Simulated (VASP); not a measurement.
# Sr (I4/mmm) in VASP: a series of runs

Runs on Sr. Level: PBEsol. Tasks: single point.

Everything below comes from runs of VASP 6.6.1. Logs are shortened: lines on timing, memory, paths and dates and some standing lists are left out, and cuts for length are marked.

## 1. The cell of the first run

It takes space group I4/mmm (No. 139, tetragonal). Conventional cell: a = 4.656 Å, b = 4.656 Å, c = 5.044 Å, α = 90.00°, β = 90.00°, γ = 90.00°. Sr (site symmetry 4/mmm) has 14 Sr at 4.15 to 5.04 Å within 5.4 Å.

## 2. Single point, PBEsol (strain -0.040 along x and y, +0.040 along z)

The input, INCAR:

```
  PREC = Accurate
  ENCUT = 520
  EDIFF = 1E-7
  ISMEAR = 0
  SIGMA = 0.15
  LREAL = F
  LASPH = T
  NELM = 100
  ALGO = Fast
  ISIF = 2
  LWAVE = F
  LCHARG = T
  GGA = PS
  LELF = T
  LVHAR = T
  NBANDS = 11
```

The input, KPOINTS:

```
Automatic mesh
0
Gamma
  14 14 14
```

The input, POSCAR:

```
Sr
1.0
   -2.3280000000      2.3280000000      2.5220000000
    2.3280000000     -2.3280000000      2.5220000000
    2.3280000000      2.3280000000     -2.5220000000
Sr
1
Direct
    0.0000000000      0.0000000000      0.0000000000
```

Potentials or basis: VASP PAW PBE potentials, release 64 (Sr_sv).

Launch:

```sh
cat potpaw_PBE.64/Sr_sv/POTCAR > POTCAR
mpirun -np 1 vasp_std > vasp.out
```

OUTCAR:

```text
PREC = Accurate
   ENCUT = 520
   EDIFF = 1E-7
   ISMEAR = 0
   LREAL = F
   LASPH = T
   NELM = 100
   ISIF = 2
   GGA = PS

 ion  position               nearest neighbor table
   1  0.000  0.000  0.000-

  LATTYP: Found a body centered tetragonal cell.
 ALAT       =     4.6560000000
 C/A-ratio  =     1.0833333333

  Lattice vectors:

 A1 = (  -2.3280000000,   2.3280000000,   2.5220000000)
 A2 = (   2.3280000000,  -2.3280000000,   2.5220000000)
 A3 = (   2.3280000000,   2.3280000000,  -2.5220000000)

Analysis of symmetry for initial positions (statically):
=====================================================================
 Subroutine PRICEL returns:
 Original cell was already a primitive cell.

 Routine SETGRP: Setting up the symmetry group for a
 body centered tetragonal supercell.

 Subroutine GETGRP returns: Found 16 space group operations
 (whereof 16 operations were pure point group operations)
 out of a pool of 16 trial point group operations.

The static configuration has the point symmetry D_4h.

Analysis of symmetry for dynamics (positions and initial velocities):
=====================================================================
 Subroutine PRICEL returns:
 Original cell was already a primitive cell.

 Routine SETGRP: Setting up the symmetry group for a
 body centered tetragonal supercell.

 Subroutine GETGRP returns: Found 16 space group operations
 (whereof 16 operations were pure point group operations)
 out of a pool of 16 trial point group operations.

The dynamic configuration has the point symmetry D_4h.

 Subroutine INISYM returns: Found 16 space group operations
 (whereof 16 operations are pure point group operations),
 and found     1 'primitive' translations

----------------------------------------------------------------------------------------

                                     Primitive cell

  volume of cell :      54.6728

  direct lattice vectors                    reciprocal lattice vectors
    -2.328000000  2.328000000  2.522000000     0.000000000  0.214776632  0.198255353
     2.328000000 -2.328000000  2.522000000     0.214776632  0.000000000  0.198255353
     2.328000000  2.328000000 -2.522000000     0.214776632  0.214776632  0.000000000

  length of vectors
     4.147246315  4.147246315  4.147246315     0.292291270  0.292291270  0.303740026

  position of ions in fractional coordinates (direct lattice)
     0.000000000  0.000000000  0.000000000

  ion indices of the primitive-cell ions
   primitive index   ion index
                 1           1

----------------------------------------------------------------------------------------

 KPOINTS: Automatic mesh

Automatic generation of k-mesh.
 Grid dimensions read from file:
 generate k-points for:   14   14   14

 Generating k-lattice:

  Cartesian coordinates                     Fractional coordinates (reciprocal lattice)
     0.000000000  0.015341188  0.014161097     0.071428571  0.000000000  0.000000000
     0.015341188  0.000000000  0.014161097     0.000000000  0.071428571  0.000000000
     0.015341188  0.015341188  0.000000000     0.000000000  0.000000000  0.071428571

  Length of vectors
     0.020877948  0.020877948  0.021695716

  Shift w.r.t. Gamma in fractional coordinates (k-lattice)
     0.000000000  0.000000000  0.000000000

 Subroutine IBZKPT returns following result:
 ===========================================

 Found    244 irreducible k-points:

 Following reciprocal coordinates:
            Coordinates               Weight
  0.000000  0.000000  0.000000      1.000000
  0.071429  0.000000 -0.000000      8.000000
  0.142857  0.000000 -0.000000      8.000000
  0.214286  0.000000 -0.000000      8.000000
  0.285714  0.000000 -0.000000      8.000000
  0.357143  0.000000 -0.000000      8.000000
[... 16 lines left out ...]
  0.214286  0.142857 -0.000000     16.000000
  0.285714  0.142857 -0.000000     16.000000
 [... further k-points ...]
   k-points           NKPTS =    244   k-points in BZ     NKDIM =    244   number of bands    NBANDS=     11
   number of dos      NEDOS =    301   number of ions     NIONS =      1
   total plane-waves  NPLWV =  32768
   dimension x,y,z NGX =    32 NGY =   32 NGZ =   32
   dimension x,y,z NGXF=    64 NGYF=   64 NGZF=   64
   ions per type =               1
   NGX,Y,Z   is equivalent  to a cutoff of  12.83, 12.83, 12.83 a.u.
   NGXF,Y,Z  is equivalent  to a cutoff of  25.65, 25.65, 25.65 a.u.
 SYSTEM =  unknown system
   PREC   = accura    normal or accurate (medium, high low for compatibility)
   ISTART =      0    job   : 0-new  1-cont  2-samecut
   ICHARG =      2    charge: 1-file 2-atom 10-const
   ISPIN  =      1    spin polarized calculation?
   LNONCOLLINEAR =      F non collinear calculations
   LSORBIT =      F    spin-orbit coupling
   LASPH  =      T    aspherical Exc in radial PAW
   ENCUT  =  520.0 eV  38.22 Ry    6.18 a.u.   7.71  7.71  7.71*2*pi/ulx,y,z
   NELM   =    100;   NELMIN=  2; NELMDL= -5     # of ELM steps
   EDIFF  = 0.1E-06   stopping-criterion for ELM
   LREAL  =      F    real-space projection
   EDIFFG = 0.1E-05   stopping-criterion for IOM
   NSW    =      0    number of steps for IOM
   IBRION =     -1    ionic relax: 0-MD 1-quasi-New 2-CG
   NFREE  =      0    steps in history (QN), initial steepest desc. (CG)
   ISIF   =      2    stress and relaxation
   ISYM   =      2    0-nonsym 1-usesym 2-fastsym
   POTIM  = 0.5000    time-step for ionic-motion
   TEBEG  =    0.0;   TEEND  =   0.0 temperature during run
   PSTRESS=    0.0 pullay stress
   NELECT =      10.0000    total number of electrons
   NUPDOWN=      -1.0000    fix difference up-down
   EMIN   =  10.00;   EMAX   =-10.00  energy-range for DOS
   EFERMI =   0.00;   METHOD = LEGACY
   ISMEAR =     0;   SIGMA  =   0.15  broadening in eV -4-tet -1-fermi 0-gaus
   EFERMI_NEDOS =   21; number of points for ismear=-14 and -15
   IALGO  =     68    algorithm
   IMIX   =      4    mixing-type and parameters
     AMIX     =   0.40;   BMIX     =  1.00
     AMIX_MAG =   1.60;   BMIX_MAG =  1.00
  volume/ion in A,a.u.               =      54.67       368.95
  Fermi-wavevector in a.u.,A,eV,Ry     =   0.929290  1.756103 11.749712  0.863579
  Thomas-Fermi vector in A             =   2.055557
   LORBIT       =      0    0 simple, 1 ext, 2 COOP (PROOUT), +10 PAW based schemes
   GGA     = PS    functional components
   LHFCALC =     F    Hartree Fock is set to
   AEXX    =    0.0000 exact exchange contribution
   IVDW    =     0    specifies the selected vdW correction
   LEPSILON=     F    determine dielectric tensor
   LRPA    =     F    only Hartree local field effects (RPA)
 non-spin polarized calculation
 RMM-DIIS sequential band-by-band and
 Gauss-broadening in eV      SIGMA  =   0.15
  energy-cutoff  :      520.00
  volume of cell :       54.67
 maximum number of plane-waves:      1513
   NGX = 15   NGY = 15   NGZ = 15

 number of electron      10.0000000 magnetization

 Free energy of the ion-electron system (eV)
  ---------------------------------------------------
  ext. energy  EPLUGINS =         0.00000000
  ---------------------------------------------------
  free energy    TOTEN  =        -1.83398998 eV

  energy without entropy =       -1.82020609  energy(sigma->0) =       -1.82709804

 E-fermi :   1.5203     XC(G=0):  -7.4484

 val. band max:        1.5072690088   @ k =   0.5000   0.5000   0.2857
 cond. band min:       1.5208464924   @ k =  -0.4286   0.5000   0.3571
 fundamental gap:      0.0135774836
 Fermi energy:         1.5202932501

 k-point     1 :       0.0000    0.0000    0.0000
  band No.  band energies     occupation
      1     -35.0091      2.00000
      2     -16.9095      2.00000
      3     -16.9095      2.00000
      4     -16.9036      2.00000
      5      -2.1469      2.00000
      6       3.7602      0.00000
      7       3.7602      0.00000
      8       4.2010      0.00000
      9       4.8950      0.00000
     10       5.5117      0.00000
     11       9.2214      0.00000

 k-point     2 :       0.0714    0.0000   -0.0000
  band No.  band energies     occupation
      1     -35.0083      2.00000
      2     -16.9180      2.00000
      3     -16.9126      2.00000
      4     -16.9056      2.00000
      5      -2.0611      2.00000
      6       3.7119      0.00000
      7       3.7650      0.00000
      8       4.2060      0.00000
      9       4.8177      0.00000
     10       5.4607      0.00000
     11       9.4190      0.00000

 k-point     3 :       0.1429    0.0000   -0.0000
  band No.  band energies     occupation
      1     -35.0062      2.00000
      2     -16.9468      2.00000
      3     -16.9213      2.00000
      4     -16.9060      2.00000
      5      -1.8099      2.00000
      6       3.5048      0.00000
      7       3.6760      0.00000
      8       4.3525      0.00000
      9       4.7151      0.00000
     10       5.3774      0.00000
     11       9.7334      0.00000

 k-point     4 :       0.2143    0.0000   -0.0000
  band No.  band energies     occupation
      1     -35.0031      2.00000
      2     -16.9887      2.00000
      3     -16.9338      2.00000
      4     -16.9059      2.00000
      5      -1.4117      2.00000
      6       3.1158      0.00000
      7       3.4718      0.00000
      8       4.7175      0.00000
      9       4.7399      0.00000
     10       5.3385      0.00000
     11       9.3669      0.00000
[... 239 lines left out ...]
 k-point    22 :       0.1429    0.1429   -0.0000
  band No.  band energies     occupation
      1     -35.0015      2.00000
      2     -17.0037      2.00000
      3     -16.9381      2.00000
      4     -16.9125      2.00000
      5      -1.2034      2.00000
      6       2.9745      0.00000
      7       3.3320      0.00000
      8       4.6348      0.00000
      9       4.9554      0.00000
     10       5.4651      0.00000
     11       9.0509      0.00000

 k-point    23 :       0.2143    0.1429   -0.0000
  band No.  band energies     occupation
      1     -34.9984      2.00000
      2     -17.0386      2.00000
      3     -16.9545      2.00000
      4     -16.9148      2.00000
      5      -0.7085      2.00000
      6       2.6062      0.00000
      7       3.0966      0.00000
      8       4.7676      0.00000
      9       5.2492      0.00000
     10       5.6362      0.00000
     11       8.3637      0.00000

 k-point    24 :       0.2857    0.1429   -0.0000
  band No.  band energies     occupation
      1     -34.9956      2.00000
      2     -17.0695      2.00000
      3     -16.9707      2.00000
      4     -16.9163      2.00000
      5      -0.1423      2.00000
      6       2.2370      0.00000
      7       2.9007      0.00000
      8       4.8583      0.00000
      9       5.3251      0.00000
     10       6.1507      0.00000
     11       7.7403      0.00000

 [... further k-points ...]

------------------------ aborting loop because EDIFF is reached ----------------------------------------

  FORCE on cell =-STRESS in cart. coord.  units (eV):
  Direction    XX          YY          ZZ          XY          YZ          ZX
  --------------------------------------------------------------------------------------
  -------------------------------------------------------------------------------------
  Total       -0.2369238     -0.2369238     -0.2459648      0.0000000     -0.0000000      0.0000000
  in kB       -6.9430171     -6.9430171     -7.2079613      0.0000000     -0.0000000      0.0000000
  external PRESSURE =      -7.0313318 kB  Pullay stress =       0.0000000 kB

 VOLUME and BASIS-vectors are now :
 -----------------------------------------------------------------------------
  energy-cutoff  :      520.00
  volume of cell :       54.67
      direct lattice vectors                 reciprocal lattice vectors
    -2.328000000  2.328000000  2.522000000     0.000000000  0.214776632  0.198255353
     2.328000000 -2.328000000  2.522000000     0.214776632  0.000000000  0.198255353
     2.328000000  2.328000000 -2.522000000     0.214776632  0.214776632  0.000000000

 POSITION                                       TOTAL-FORCE (eV/Angst)
 -----------------------------------------------------------------------------------
      0.00000      0.00000      0.00000        -0.000000     -0.000000      0.000000
 -----------------------------------------------------------------------------------
    total drift:                                0.000000      0.000000     -0.000000

  FREE ENERGIE OF THE ION-ELECTRON SYSTEM (eV)
  ---------------------------------------------------
  free  energy   TOTEN  =        -1.8339899846 eV

  energy  without entropy=       -1.8202060876  energy(sigma->0) =       -1.82709804
```

Run time: 1.7 min. Hardware: 1 thread of Intel Xeon Platinum 8375C at 2.90GHz (Ice Lake), shared host; peak memory 0.28 GiB.

What came out:

| Property | Result |
| --- | --- |
| Free energy | -1.8340 eV |
| Pressure | -0.7 GPa |
| Band gap on the k mesh | zero (bands 5 and 6 overlap by 0.28 eV) |

Levels at points of the mesh, in eV from the Fermi level:
| k point | band 3 | band 4 | band 5 | band 6 | band 7 | band 8 |
| --- | --- | --- | --- | --- | --- | --- |
| (0.00, 0.00, 0.00) | -18.43 | -18.42 | -3.67 | 2.24 | 2.24 | 2.68 |
| (0.50, 0.00, 0.00) | -18.49 | -18.43 | -1.07 | 0.17 | 1.38 | 3.24 |
| (0.50, 0.50, 0.00) | -18.50 | -18.44 | -0.92 | 0.40 | 0.89 | 3.89 |
| (0.50, 0.50, 0.50) | -18.56 | -18.56 | -0.24 | -0.05 | 2.93 | 3.99 |

Caveat: the cell differs from its parent crystal (strain -0.040 along x and y, +0.040 along z); the PAW data sets were made with another functional, which shifts forces and pressure a little.

## 3. Single point, PBEsol (strain +0.040 along x and y, -0.080 along z)

The input, INCAR:

```
ALGO = Normal ; EDIFF = 1E-6
ENCUT = 500 ; GGA = PS
GGA_COMPAT = False ; ISIF = 2
ISMEAR = 0 ; LASPH = True
LCHARG = False ; LREAL = False
LWAVE = False ; NBANDS = 11
NELM = 120 ; PREC = Accurate
SIGMA = 0.15
```

The input, KPOINTS:

```
k-points
0
Gamma
  14 14 14
```

The input, POSCAR:

```
Sr
1.0
   -2.5220000000      2.5220000000      2.2310000000
    2.5220000000     -2.5220000000      2.2310000000
    2.5220000000      2.5220000000     -2.2310000000
Sr
1
Direct
    0.0000000000      0.0000000000      0.0000000000
```

Potentials or basis: VASP PAW PBE potentials, release 64 (Sr_sv).

Launch:

```sh
cat potpaw_PBE.64/Sr_sv/POTCAR > POTCAR
mpirun -np 1 vasp_std > vasp.out
```

OUTCAR:

```text
EDIFF = 1E-6
   ENCUT = 500
   GGA = PS
   ISIF = 2
   ISMEAR = 0
   LASPH = True
   LREAL = False
   NELM = 120
   PREC = Accurate

 ion  position               nearest neighbor table
   1  0.000  0.000  0.000-

  LATTYP: Found a body centered tetragonal cell.
 ALAT       =     5.0440000000
 C/A-ratio  =     0.8846153846

  Lattice vectors:

 A1 = (  -2.5220000000,   2.5220000000,   2.2310000000)
 A2 = (   2.5220000000,  -2.5220000000,   2.2310000000)
 A3 = (   2.5220000000,   2.5220000000,  -2.2310000000)

Analysis of symmetry for initial positions (statically):
=====================================================================
 Subroutine PRICEL returns:
 Original cell was already a primitive cell.

 Routine SETGRP: Setting up the symmetry group for a
 body centered tetragonal supercell.

 Subroutine GETGRP returns: Found 16 space group operations
 (whereof 16 operations were pure point group operations)
 out of a pool of 16 trial point group operations.

The static configuration has the point symmetry D_4h.

Analysis of symmetry for dynamics (positions and initial velocities):
[... 164 lines left out ...]
 k-point     1 :       0.0000    0.0000    0.0000
  band No.  band energies     occupation
      1     -35.2182      2.00000
      2     -17.1267      2.00000
      3     -17.1195      2.00000
      4     -17.1195      2.00000
      5      -2.2143      2.00000
      6       3.2730      0.00000
      7       4.0122      0.00000
      8       4.0122      0.00000
      9       4.4542      0.00000
     10       5.4643      0.00000
     11       9.0057      0.00000
[... 309 lines left out ...]
 k-point    24 :       0.2857    0.1429    0.0000
  band No.  band energies     occupation
      1     -35.2057      2.00000
      2     -17.2753      2.00000
      3     -17.1736      2.00000
      4     -17.1451      2.00000
      5      -0.0405      2.00000
      6       2.1648      0.00000
      7       2.4650      0.00000
      8       4.6875      0.00000
      9       5.4735      0.00000
     10       5.8789      0.00000
     11       7.3766      0.00000

 [... further k-points ...]

------------------------ aborting loop because EDIFF is reached ----------------------------------------

  FORCE on cell =-STRESS in cart. coord.  units (eV):
  Direction    XX          YY          ZZ          XY          YZ          ZX
  --------------------------------------------------------------------------------------
  -------------------------------------------------------------------------------------
  Total       -0.4084551     -0.4084551     -0.2165579      0.0000000      0.0000000      0.0000000
  in kB      -11.5293589    -11.5293589     -6.1127263      0.0000000      0.0000000      0.0000000
  external PRESSURE =      -9.7238147 kB  Pullay stress =       0.0000000 kB

 VOLUME and BASIS-vectors are now :
 -----------------------------------------------------------------------------
  energy-cutoff  :      500.00
  volume of cell :       56.76
      direct lattice vectors                 reciprocal lattice vectors
    -2.522000000  2.522000000  2.231000000     0.000000000  0.198255353  0.224114747
     2.522000000 -2.522000000  2.231000000     0.198255353  0.000000000  0.224114747
     2.522000000  2.522000000 -2.231000000     0.198255353  0.198255353  0.000000000

 POSITION                                       TOTAL-FORCE (eV/Angst)
 -----------------------------------------------------------------------------------
      0.00000      0.00000      0.00000        -0.000000      0.000000     -0.000000
 -----------------------------------------------------------------------------------
    total drift:                               -0.000000      0.000000     -0.000000

  FREE ENERGIE OF THE ION-ELECTRON SYSTEM (eV)
  ---------------------------------------------------
  free  energy   TOTEN  =        -1.8171578588 eV

  energy  without entropy=       -1.8020516047  energy(sigma->0) =       -1.80960473
```

OSZICAR:

```text
N       E                     dE             d eps       ncg     rms          rms(c)
DAV:   1     0.343874770114E+02    0.34387E+02   -0.46192E+03  5368   0.755E+02
DAV:   2    -0.170171023971E+00   -0.34558E+02   -0.33986E+02  6311   0.147E+02
DAV:   3    -0.173894641040E+01   -0.15688E+01   -0.15512E+01  7868   0.232E+01
DAV:   4    -0.181654396010E+01   -0.77598E-01   -0.77423E-01  7188   0.473E+00
DAV:   5    -0.181815502696E+01   -0.16111E-02   -0.16109E-02  7698   0.541E-01    0.114E+01
DAV:   6    -0.181735195152E+01    0.80308E-03   -0.65152E-03  6521   0.903E-01    0.638E+00
DAV:   7    -0.181709545348E+01    0.25650E-03   -0.11548E-02  6544   0.117E+00    0.264E-01
DAV:   8    -0.181712753635E+01   -0.32083E-04   -0.10634E-03  8191   0.195E-01    0.526E-02
DAV:   9    -0.181714882262E+01   -0.21286E-04   -0.23474E-05  6833   0.306E-02    0.259E-02
DAV:  10    -0.181715816253E+01   -0.93399E-05   -0.29687E-06  6666   0.167E-02    0.386E-03
DAV:  11    -0.181715785876E+01    0.30377E-06   -0.22349E-07  3821   0.384E-03
   1 F= -.18171579E+01 E0= -.18096047E+01  d E =-.151063E-01
```

It took 70 s on 1 thread of Intel Xeon 8481C, shared host; peak memory 0.28 GiB.

Results:

- Free energy: -1.8172 eV
- Pressure: -1.0 GPa
- Band gap on the k mesh: zero (bands 5 and 6 overlap by 0.33 eV)

Caveat: the cell differs from its parent crystal (strain +0.040 along x and y, -0.080 along z); the PAW data sets were made with another functional, which shifts forces and pressure a little.
